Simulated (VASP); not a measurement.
A run of VASP 6.6.1:

File POSCAR:

```
K
1.0
   -2.6723703100      2.6723604200      5.3447089600
    2.6723267700     -2.6723188600      5.3446664100
    2.6723396400      2.6723307300      0.0000000000
K
4
Direct
    0.0481980000      0.0057530000      0.9640450000
    0.0420440000      0.4655590000      0.5857900000
    0.5495430000      0.9904740000      0.5361890000
    0.5581920000      0.5216060000      0.0476890000
```

Contents of INCAR.step1:

```
ALGO = Normal
EDIFF = 1E-5
ENCUT = 550
GGA = PE
GGA_COMPAT = F
ISMEAR = -1
LASPH = T
LCHARG = F
LREAL = F
LWAVE = T
NBANDS = 26
NELM = 120
PREC = Accurate
SIGMA = 0.1
```

File INCAR.step2:

```
ALGO = Normal
EDIFF = 1E-6
ENCUT = 550
GGA_COMPAT = F
ISIF = 2
ISMEAR = -1
ISTART = 1
LASPH = T
LCHARG = F
LMIXTAU = T
LREAL = F
LWAVE = F
METAGGA = R2SCAN
NBANDS = 26
NELM = 120
PREC = Accurate
SIGMA = 0.1
```

The input KPOINTS:

```
Automatic mesh
0
Gamma
  3 3 5
  0 0 0.5
```

Potentials or basis: VASP PAW PBE potentials, release 64 (K_sv).

Command:

```console
$ cat potpaw_PBE.64/K_sv/POTCAR > POTCAR
$ cp INCAR.step1 INCAR
$ mpirun -np 1 vasp_std > vasp.out
$ cp INCAR.step2 INCAR
$ mpirun -np 1 vasp_std > vasp.out
```

Hardware: 1 thread of Intel(R) Xeon(R) Processor (Emerald Rapids) (shared host).

Question: Estimate the wall time of this run.

Answer: Wall time 5.9 min on 1 thread of Intel(R) Xeon(R) Processor (Emerald Rapids), on a shared host, peak memory 0.31 GiB. Counts: k points 23.
